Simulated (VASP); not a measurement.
# Mg3Si (Pmm2) in VASP: settings compared

Aim: see how the results for Mg3Si move with the level of theory and the settings. Levels: PBE, PBEsol. Tasks: single point.

All numbers are computed with VASP 6.6.1; they aren't measurements. Logs are shortened: lines on timing, memory, paths and dates and some standing lists are left out, and cuts for length are marked.

**1. The cell of the first run**

It takes space group Pmm2 (No. 25, orthorhombic). The conventional cell has a = 3.148 Å, b = 4.968 Å, c = 5.231 Å, α = 90.00°, β = 90.00°, γ = 90.00°. Si (site symmetry mm2) has 10 Mg at 3.00 to 3.07 Å and 2 Si at 3.15 Å within 4.0 Å. Mg (site symmetry mm2) has 10 Mg at 2.99 to 3.15 Å and 2 Si at 3.00 Å within 3.9 Å. Mg (site symmetry mm2) has 8 Mg at 2.99 to 3.15 Å and 4 Si at 3.06 Å within 3.9 Å. Within 4.0 Å of Mg (site symmetry mm2) lie 4 Si at 3.04 to 3.07 Å and 8 Mg at 3.06 to 3.15 Å.

**2. Single point, PBE**

File INCAR:

```
  ALGO = Normal
  EDIFF = 1E-6
  ENCUT = 600
  GGA = PE
  GGA_COMPAT = False
  ISIF = 2
  ISMEAR = -1
  LASPH = True
  LCHARG = True
  LELF = True
  LREAL = False
  LVHAR = True
  LWAVE = False
  NBANDS = 13
  NELM = 120
  PREC = Accurate
  SIGMA = 0.05
```

File KPOINTS:

```
k-points
0
Gamma
  9 6 5
```

File POSCAR:

```
Mg3Si
1.0
    3.1479618751      0.0000000000      0.0000000000
    0.0000000000      4.9678763432      0.0000000000
    0.0000000000      0.0000000000      5.2307508307
Si Mg
1 3
Direct
    0.5000000000      0.0000000000      0.1643670000
    0.5000000000      0.5000000000      0.8413820000
    0.0000000000      0.5000000000      0.3264760000
    0.0000000000      0.0000000000      0.6677750000
```

Potentials or basis: VASP PAW PBE potentials, release 64 (Si, Mg).

Started as:

```sh
cat potpaw_PBE.64/Si/POTCAR potpaw_PBE.64/Mg/POTCAR > POTCAR
mpirun -np 1 vasp_std > vasp.out
```

OUTCAR:

```text
EDIFF = 1E-6
   ENCUT = 600
   GGA = PE
   ISIF = 2
   ISMEAR = -1
   LASPH = True
   LREAL = False
   NELM = 120
   PREC = Accurate

 ion  position               nearest neighbor table
   1  0.500  0.000  0.164-   2 3.00   2 3.00   4 3.04   4 3.04   3 3.06   3 3.06   3 3.06   3 3.06
                             4 3.07   4 3.07
   2  0.500  0.500  0.841-   3 2.99   3 2.99   1 3.00   1 3.00   4 3.08   4 3.08   4 3.08   4 3.08
                             3 3.12   3 3.12
   3  0.000  0.500  0.326-   2 2.99   2 2.99   4 3.06   4 3.06   1 3.06   1 3.06   1 3.06   1 3.06
                             2 3.12   2 3.12
   4  0.000  0.000  0.668-   1 3.04   1 3.04   3 3.06   3 3.06   1 3.07   1 3.07   2 3.08   2 3.08
                             2 3.08   2 3.08

  LATTYP: Found a simple orthorhombic cell.
 ALAT       =     3.1479618751
 B/A-ratio  =     1.5781246852
 C/A-ratio  =     1.6616309340

  Lattice vectors:

 A1 = (   3.1479618751,   0.0000000000,   0.0000000000)
 A2 = (   0.0000000000,   4.9678763432,   0.0000000000)
 A3 = (   0.0000000000,   0.0000000000,   5.2307508307)

Analysis of symmetry for initial positions (statically):
=====================================================================
 Subroutine PRICEL returns:
 Original cell was already a primitive cell.

 Routine SETGRP: Setting up the symmetry group for a
 simple orthorhombic supercell.

 Subroutine GETGRP returns: Found  4 space group operations
 (whereof  4 operations were pure point group operations)
 out of a pool of  8 trial point group operations.

The static configuration has the point symmetry C_2v.

Analysis of symmetry for dynamics (positions and initial velocities):
=====================================================================
 Subroutine PRICEL returns:
 Original cell was already a primitive cell.

 Routine SETGRP: Setting up the symmetry group for a
 simple orthorhombic supercell.

 Subroutine GETGRP returns: Found  4 space group operations
 (whereof  4 operations were pure point group operations)
 out of a pool of  8 trial point group operations.

The dynamic configuration has the point symmetry C_2v.

 Subroutine INISYM returns: Found  4 space group operations
 (whereof  4 operations are pure point group operations),
 and found     1 'primitive' translations

----------------------------------------------------------------------------------------

                                     Primitive cell

  volume of cell :      81.8021

  direct lattice vectors                    reciprocal lattice vectors
     3.147961875  0.000000000  0.000000000     0.317665855  0.000000000  0.000000000
     0.000000000  4.967876343  0.000000000     0.000000000  0.201293255  0.000000000
     0.000000000  0.000000000  5.230750831     0.000000000  0.000000000  0.191177143

  length of vectors
     3.147961875  4.967876343  5.230750831     0.317665855  0.201293255  0.191177143

  position of ions in fractional coordinates (direct lattice)
     0.500000000  0.000000000  0.164367000
     0.500000000  0.500000000  0.841382000
     0.000000000  0.500000000  0.326476000
     0.000000000  0.000000000  0.667775000

  ion indices of the primitive-cell ions
   primitive index   ion index
                 1           1
                 2           2
                 3           3
                 4           4

----------------------------------------------------------------------------------------

 KPOINTS: k-points

Automatic generation of k-mesh.
 Grid dimensions read from file:
 generate k-points for:    9    6    5

 Generating k-lattice:

  Cartesian coordinates                     Fractional coordinates (reciprocal lattice)
     0.035296206  0.000000000  0.000000000     0.111111111  0.000000000  0.000000000
     0.000000000  0.033548876  0.000000000     0.000000000  0.166666667  0.000000000
     0.000000000  0.000000000  0.038235429     0.000000000  0.000000000  0.200000000

  Length of vectors
     0.035296206  0.033548876  0.038235429

  Shift w.r.t. Gamma in fractional coordinates (k-lattice)
     0.000000000  0.000000000  0.000000000

 Subroutine IBZKPT returns following result:
 ===========================================

 Found     60 irreducible k-points:

 Following reciprocal coordinates:
            Coordinates               Weight
  0.000000  0.000000  0.000000      1.000000
  0.111111  0.000000  0.000000      2.000000
  0.222222  0.000000  0.000000      2.000000
  0.333333  0.000000  0.000000      2.000000
  0.444444  0.000000  0.000000      2.000000
  0.000000  0.166667  0.000000      2.000000
[... 16 lines left out ...]
  0.222222  0.000000  0.200000      4.000000
  0.333333  0.000000  0.200000      4.000000
 [... further k-points ...]
   k-points           NKPTS =     60   k-points in BZ     NKDIM =     60   number of bands    NBANDS=     13
   number of dos      NEDOS =    301   number of ions     NIONS =      4
   total plane-waves  NPLWV =  47040
   dimension x,y,z NGX =    28 NGY =   40 NGZ =   42
   dimension x,y,z NGXF=    56 NGYF=   80 NGZF=   84
   ions per type =               1   3
   NGX,Y,Z   is equivalent  to a cutoff of  14.79, 13.39, 13.35 a.u.
   NGXF,Y,Z  is equivalent  to a cutoff of  29.57, 26.77, 26.70 a.u.
 SYSTEM =  unknown system
   PREC   = accura    normal or accurate (medium, high low for compatibility)
   ISTART =      0    job   : 0-new  1-cont  2-samecut
   ICHARG =      2    charge: 1-file 2-atom 10-const
   ISPIN  =      1    spin polarized calculation?
   LNONCOLLINEAR =      F non collinear calculations
   LSORBIT =      F    spin-orbit coupling
   LASPH  =      T    aspherical Exc in radial PAW
   ENCUT  =  600.0 eV  44.10 Ry    6.64 a.u.   6.29  9.92 10.45*2*pi/ulx,y,z
   NELM   =    120;   NELMIN=  2; NELMDL= -5     # of ELM steps
   EDIFF  = 0.1E-05   stopping-criterion for ELM
   LREAL  =      F    real-space projection
   EDIFFG = 0.1E-04   stopping-criterion for IOM
   NSW    =      0    number of steps for IOM
   IBRION =     -1    ionic relax: 0-MD 1-quasi-New 2-CG
   NFREE  =      0    steps in history (QN), initial steepest desc. (CG)
   ISIF   =      2    stress and relaxation
   ISYM   =      2    0-nonsym 1-usesym 2-fastsym
   POTIM  = 0.5000    time-step for ionic-motion
   TEBEG  =    0.0;   TEEND  =   0.0 temperature during run
   PSTRESS=    0.0 pullay stress
   NELECT =      10.0000    total number of electrons
   NUPDOWN=      -1.0000    fix difference up-down
   EMIN   =  10.00;   EMAX   =-10.00  energy-range for DOS
   EFERMI =   0.00;   METHOD = LEGACY
   ISMEAR =    -1;   SIGMA  =   0.05  broadening in eV -4-tet -1-fermi 0-gaus
   EFERMI_NEDOS =   21; number of points for ismear=-14 and -15
   IALGO  =     38    algorithm
   IMIX   =      4    mixing-type and parameters
     AMIX     =   0.40;   BMIX     =  1.00
     AMIX_MAG =   1.60;   BMIX_MAG =  1.00
  volume/ion in A,a.u.               =      20.45       138.01
  Fermi-wavevector in a.u.,A,eV,Ry     =   0.812494  1.535391  8.981835  0.660146
  Thomas-Fermi vector in A             =   1.922047
   LORBIT       =      0    0 simple, 1 ext, 2 COOP (PROOUT), +10 PAW based schemes
   GGA     = PE    functional components
   LHFCALC =     F    Hartree Fock is set to
   AEXX    =    0.0000 exact exchange contribution
   IVDW    =     0    specifies the selected vdW correction
   LEPSILON=     F    determine dielectric tensor
   LRPA    =     F    only Hartree local field effects (RPA)
 non-spin polarized calculation
  energy-cutoff  :      600.00
  volume of cell :       81.80
 maximum number of plane-waves:      2764
 NGX is ok and might be reduce to    28
   NGX = 13   NGY = 19   NGZ = 21

 number of electron      10.0000000 magnetization

 Free energy of the ion-electron system (eV)
  ---------------------------------------------------
  ext. energy  EPLUGINS =         0.00000000
  ---------------------------------------------------
  free energy    TOTEN  =        -9.54018383 eV

  energy without entropy =       -9.52245456  energy(sigma->0) =       -9.53131920

 E-fermi :   3.9812     XC(G=0):  -9.0784

 val. band max:        3.9681740620   @ k =   0.2222   0.3333   0.0000
 cond. band min:       3.9854834417   @ k =   0.0000   0.1667   0.2000
 fundamental gap:      0.0173093797
 Fermi energy:         3.9812144117

 k-point     1 :       0.0000    0.0000    0.0000
  band No.  band energies     occupation
      1      -5.3653      2.00000
      2       0.0005      2.00000
      3       0.6928      2.00000
      4       0.9962      2.00000
      5       2.2890      2.00000
      6       5.9230      0.00000
      7       6.6210      0.00000
      8       7.0150      0.00000
      9       7.3263      0.00000
     10       7.8715      0.00000
     11      10.6162      0.00000
     12      13.2076      0.00000
     13      14.1789      0.00000

 k-point     2 :       0.1111    0.0000    0.0000
  band No.  band energies     occupation
      1      -5.1903      2.00000
      2       0.1749      2.00000
      3       0.8597      2.00000
      4       1.1585      2.00000
      5       2.4656      2.00000
      6       5.9370      0.00000
      7       6.0718      0.00000
      8       6.7785      0.00000
      9       7.1863      0.00000
     10       7.6502      0.00000
     11      11.1491      0.00000
     12      12.0655      0.00000
     13      12.3885      0.00000

 k-point     3 :       0.2222    0.0000    0.0000
  band No.  band energies     occupation
      1      -4.6720      2.00000
      2       0.6775      2.00000
      3       1.3539      2.00000
      4       1.6394      2.00000
      5       2.9804      2.00000
      6       3.6260      1.99836
      7       6.4808      0.00000
      8       7.1634      0.00000
      9       7.5584      0.00000
     10       7.6909      0.00000
     11       9.2109      0.00000
     12      10.0222      0.00000
     13      10.0871      0.00000

 k-point     4 :       0.3333    0.0000    0.0000
  band No.  band energies     occupation
      1      -3.8419      2.00000
      2       1.0123      2.00000
      3       2.0206      2.00000
      4       2.1574      2.00000
      5       2.4084      2.00000
      6       3.8221      1.92033
      7       6.2059      0.00000
      8       6.7222      0.00000
      9       6.9469      0.00000
     10       8.1817      0.00000
     11       8.2407      0.00000
     12       8.7766      0.00000
     13       9.2450      0.00000

 k-point     5 :       0.4444    0.0000    0.0000
  band No.  band energies     occupation
      1      -2.8719      2.00000
      2      -0.3312      2.00000
      3       2.9546      2.00000
      4       3.0699      2.00000
      5       3.2925      2.00000
      6       4.4116      0.00037
      7       4.8633      0.00000
      8       5.5487      0.00000
      9       5.7606      0.00000
     10       7.3359      0.00000
     11       8.7983      0.00000
     12       9.3792      0.00000
     13       9.8291      0.00000
[... 257 lines left out ...]
 k-point    22 :       0.1111    0.0000    0.2000
  band No.  band energies     occupation
      1      -5.0571      2.00000
      2      -1.0007      2.00000
      3       1.3039      2.00000
      4       1.6311      2.00000
      5       3.3422      1.99999
      6       4.8495      0.00000
      7       5.4881      0.00000
      8       6.1902      0.00000
      9       8.8292      0.00000
     10       9.1614      0.00000
     11      10.4073      0.00000
     12      11.9348      0.00000
     13      12.5758      0.00000

 k-point    23 :       0.2222    0.0000    0.2000
  band No.  band energies     occupation
      1      -4.5423      2.00000
      2      -0.4762      2.00000
      3       1.7825      2.00000
      4       2.1073      2.00000
      5       3.6832      1.99485
      6       3.8942      1.70152
      7       5.3311      0.00000
      8       5.9439      0.00000
      9       7.8767      0.00000
     10       9.0536      0.00000
     11       9.3556      0.00000
     12      10.4281      0.00000
     13      10.9592      0.00000

 k-point    24 :       0.3333    0.0000    0.2000
  band No.  band energies     occupation
      1      -3.7197      2.00000
      2       0.3392      2.00000
      3       1.5246      2.00000
      4       2.5443      2.00000
      5       3.0708      2.00000
      6       4.5355      0.00003
      7       5.3421      0.00000
      8       6.0426      0.00000
      9       7.1055      0.00000
     10       7.8639      0.00000
     11       8.0817      0.00000
     12       9.7063      0.00000
     13      10.4332      0.00000

 [... further k-points ...]

------------------------ aborting loop because EDIFF is reached ----------------------------------------

  FORCE on cell =-STRESS in cart. coord.  units (eV):
  Direction    XX          YY          ZZ          XY          YZ          ZX
  --------------------------------------------------------------------------------------
  -------------------------------------------------------------------------------------
  Total       -0.6409198     -0.6825057     -0.2862867      0.0000000      0.0000000      0.0000000
  in kB      -12.5530712    -13.3675729     -5.6072195      0.0000000      0.0000000      0.0000000
  external PRESSURE =     -10.5092879 kB  Pullay stress =       0.0000000 kB

 VOLUME and BASIS-vectors are now :
 -----------------------------------------------------------------------------
  energy-cutoff  :      600.00
  volume of cell :       81.80
      direct lattice vectors                 reciprocal lattice vectors
     3.147961875  0.000000000  0.000000000     0.317665855  0.000000000  0.000000000
     0.000000000  4.967876343  0.000000000     0.000000000  0.201293255  0.000000000
     0.000000000  0.000000000  5.230750831     0.000000000  0.000000000  0.191177143

 POSITION                                       TOTAL-FORCE (eV/Angst)
 -----------------------------------------------------------------------------------
      1.57398      0.00000      0.85976         0.000000      0.000000     -0.026917
      1.57398      2.48394      4.40106         0.000000      0.000000     -0.013893
      0.00000      2.48394      1.70771         0.000000      0.000000      0.006669
      0.00000      0.00000      3.49296         0.000000      0.000000      0.034141
 -----------------------------------------------------------------------------------
    total drift:                               -0.000000     -0.000000      0.000146

  FREE ENERGIE OF THE ION-ELECTRON SYSTEM (eV)
  ---------------------------------------------------
  free  energy   TOTEN  =        -9.5401838346 eV

  energy  without entropy=       -9.5224545629  energy(sigma->0) =       -9.53131920
```

It took 94 s on 1 thread of Intel Xeon 8481C, shared host; peak memory 0.25 GiB.

Results:

```
Free energy            : -9.5402 eV
Pressure               : -1.1 GPa
Largest force          : 0.034 eV/Å
Band gap on the k mesh : zero (bands 5 and 6 overlap by 2.81 eV)
```

Forces in eV/Å, atoms in the order of the input:
```
Si   0.000  0.000 -0.027
Mg   0.000  0.000 -0.014
Mg   0.000  0.000  0.007
Mg   0.000  0.000  0.034
```

Levels at points of the mesh, in eV from the Fermi level:
| k point | band 3 | band 4 | band 5 | band 6 | band 7 | band 8 |
| --- | --- | --- | --- | --- | --- | --- |
| (0.00, 0.00, 0.00) | -3.29 | -2.99 | -1.69 | 1.94 | 2.64 | 3.03 |
| (0.00, 0.50, 0.00) | -2.69 | -1.98 | -1.55 | -0.29 | 3.83 | 4.14 |

**3. Single point, PBEsol (19.25 Å³/atom)**

This run uses another cell than the first one, of 19.25 Å³/atom.

File INCAR:

```
SYSTEM = Mg3Si
  PREC = Accurate
  ENCUT = 600
  EDIFF = 1E-6
  ISMEAR = -1
  SIGMA = 0.05
  LREAL = .False.
  LASPH = .True.
  NELM = 120
  ALGO = Normal
  ISIF = 2
  LWAVE = .False.
  LCHARG = .False.
  GGA = PS
  NBANDS = 13
  GGA_COMPAT = .False.
```

File KPOINTS:

```
regular mesh
0
Gamma
  9 6 5
  0 0 0
```

File POSCAR:

```
Mg3Si
1.0
    3.0849856703      0.0000000000      0.0000000000
    0.0000000000      4.8684920398      0.0000000000
    0.0000000000      0.0000000000      5.1261076207
Si Mg
1 3
Direct
    0.5000000000      0.0000000000      0.1643670000
    0.5000000000      0.5000000000      0.8413820000
    0.0000000000      0.5000000000      0.3264760000
    0.0000000000      0.0000000000      0.6677750000
```

Potentials or basis: VASP PAW PBE potentials, release 64 (Si, Mg).

Started as:

```sh
cat potpaw_PBE.64/Si/POTCAR potpaw_PBE.64/Mg/POTCAR > POTCAR
mpirun -np 1 vasp_std > vasp.out
```

Wall time 46 s (1 thread of Intel Xeon 8481C, shared host); peak memory 0.24 GiB.

Results (log left out):

- Free energy: -10.5945 eV
- Pressure: 0.7 GPa
- Largest force: 0.032 eV/Å
- Band gap on the k mesh: zero (bands 5 and 6 overlap by 2.97 eV)

Forces on the atoms (eV/Å):
```
Si   0.000  0.000 -0.008
Mg   0.000  0.000 -0.017
Mg   0.000  0.000 -0.007
Mg   0.000  0.000  0.032
```

Stress tensor (GPa, compression positive):
```
0.24 0.00 0.00
0.00 0.48 0.00
0.00 0.00 1.42
```

Levels at points of the mesh, in eV from the Fermi level:
```tsv
k point	band 3	band 4	band 5	band 6	band 7	band 8
(0.00, 0.00, 0.00)	-3.50	-3.19	-1.76	1.97	2.78	2.99
(0.00, 0.50, 0.00)	-2.88	-2.01	-1.65	-0.34	4.00	4.37
```

Caveat: the PAW data sets were made with another functional, which shifts forces and pressure a little.
